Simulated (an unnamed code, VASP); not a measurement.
# Ta3RhN4 in VASP and in the unnamed code

```
Ta Rh N
1.0
     3.10954    0.00000    0.00000
     0.00000    3.10954    0.00000
     0.00000    0.00000    8.78882
Ta Rh N
3 1 4
Direct
  0.50000 0.50000 0.75043
  0.00000 0.00000 0.50000
  0.50000 0.50000 0.24957
  0.00000 0.00000 0.00000
  0.00000 0.00000 0.25308
  0.50000 0.50000 0.00000
  0.00000 0.00000 0.74692
  0.50000 0.50000 0.50000
```

Change from the starting cell: species swapped into the Mg3ZnO4 type (P4/mmm, No. 123).

Alike in both runs: task relaxation of cell and atoms; functional PBE; k mesh 4 × 4 × 2; occupations gaussian, width 0.15 eV; collinear spin.

|  | VASP | unnamed code |
| --- | --- | --- |
| version | VASP 6.6.1 | unnamed code |
| potentials or method | VASP PAW PBE potentials, release 64 (Ta_pv, Rh_pv, N) | scalar-relativistic, plane waves, PAW |
| plane-wave cutoff (eV) | 600 | 420 |
| valence electrons in the cell | 68 | 76 |

```tsv
	VASP	unnamed code	unnamed code less VASP
gap on the k mesh at the Fermi level, each at its own relaxed structure (eV)	none	none	-
net moment per atom (μB)	0.00	0.00	0.000
relaxed volume (Å³/atom)	11.24	11.21	-0.029
relaxed length of the cell vector where the two differ most in proportion (Å)	10.003	9.987	-0.0162
```

A gap of «none» marks a metal or a gap that the smearing closes. VASP's potentials hold 68 valence electrons a cell and the unnamed code's 76, so a difference there can come from the potentials and not from the codes. The unnamed code's warnings: seeded moment not kept.

The k mesh is coarse, so the values compare programs but aren't converged. Neither program's run includes spin-orbit coupling.

Run times:

- unnamed code: 109 s of wall time on 1 thread of an Arm Neoverse V1, started by `dft run input.yaml --threads 1 --pin off --max-ram 2560MiB --backend cpu --events-out ev --progress --plain --runs-dir out`.

Each time is that of a single run on a shared host, so it is rough. The unnamed code's time covers its whole relaxation, of 13 steps. The unnamed code was a development build. These times show the scale of the cost.
